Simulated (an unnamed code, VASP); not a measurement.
# CuI: VASP beside the unnamed code

```
CELL_PARAMETERS angstrom
3.50375 -3.59315 0.00000
3.50375 3.59315 0.00000
0.00000 0.00000 4.32201
ATOMIC_POSITIONS crystal
Cu 0.41680 0.58320 0.75000
Cu 0.58320 0.41680 0.25000
I 0.77795 0.22205 0.75000
I 0.22205 0.77795 0.25000
```

Alike in both runs: task single point; functional PBE; k mesh 6 × 6 × 6; no spin polarisation.

|  | VASP | unnamed code |
| --- | --- | --- |
| version | VASP 6.6.1 | unnamed code |
| potentials or method | VASP PAW PBE potentials, release 64 (Cu, I) | plane waves, PAW |
| plane-wave cutoff (eV) | 520 | 420 |
| occupations | gaussian, width 0.01 eV | fixed |
| valence electrons in the cell | 36 | 72 |

```csv
,VASP,unnamed code,unnamed code less VASP
gap on the k mesh at the Fermi level (eV),0.96,0.95,-0.013
pressure (GPa),2.3,2.2,-0.11
"traceless stress, the component that is largest in VASP (GPa)",-0.55,-0.49,+0.063
rms of the force components (eV/Å),0.073,0.068,-0.0054
```

Atom by atom the forces differ by 0.006 eV/Å (rms over components). VASP's potentials hold 36 valence electrons a cell and the unnamed code's 72, so a difference there can come from the potentials and not from the codes.

Neither program's run includes spin-orbit coupling.

Time and hardware:

|  | VASP | unnamed code |
| --- | --- | --- |
| wall time | not given | 9.3 s |
| run on | 1 core | 2 threads |
| processor | virtual AMD Turin | Arm Neoverse V1 |
| launch command | `mpirun -np 1 vasp_std > vasp.out` | `dft run input.yaml --threads 2 --pin off --max-ram 2764MiB --backend cpu --events-out ev --progress --plain --runs-dir out` |

Each run was timed once on a shared host, so it is rough. A run may also have computed things that aren't shown. The unnamed code was a development build.
